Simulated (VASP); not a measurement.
Input of a VASP 6.6.1 run:

File INCAR:

```
SYSTEM = SnSe2
PREC = Accurate
ENCUT = 500
EDIFF = 1E-6
ISMEAR = 0
SIGMA = 0.01
LREAL = .False.
LASPH = .True.
NELM = 120
ALGO = Normal
ISIF = 2
LWAVE = .False.
LCHARG = .False.
GGA = PE
IVDW = 12
NBANDS = 20
GGA_COMPAT = .False.
```

The input KPOINTS:

```
regular mesh
0
Gamma
  6 6 4
  0 0 0
```

File POSCAR:

```
SnSe2
1.0
    3.8420846923      0.0000000000      0.0000000000
   -1.9210423462      3.3273429471      0.0000000000
    0.0000000000      0.0000000000      6.0107116692
Sn Se
1 2
Direct
    0.0000000000      0.0000000000      0.0000000000
    0.3333333333      0.6666666667      0.2647495794
    0.6666666667      0.3333333333      0.7352504206
```

Potentials or basis: VASP PAW PBE potentials, release 64 (Sn_d, Se).

Command:

```sh
$ cat potpaw_PBE.64/Sn_d/POTCAR potpaw_PBE.64/Se/POTCAR > POTCAR
$ mpirun -np 1 vasp_std > vasp.out
```

Question: Predict the pressure.

Answer: 0.1 GPa.

Question: Estimate the largest force.

Answer: 0.017 eV/Å.

Forces on the atoms (eV/Å):
```
Sn   0.000  0.000  0.000
Se   0.000  0.000  0.017
Se   0.000  0.000 -0.017
```

Timing: the PBE+D3(BJ) single point behind this (3 atoms in its input) needed 27 s (wall time) on one MPI rank of Intel Xeon 8481C. The host was shared with other jobs, which can slow a run.
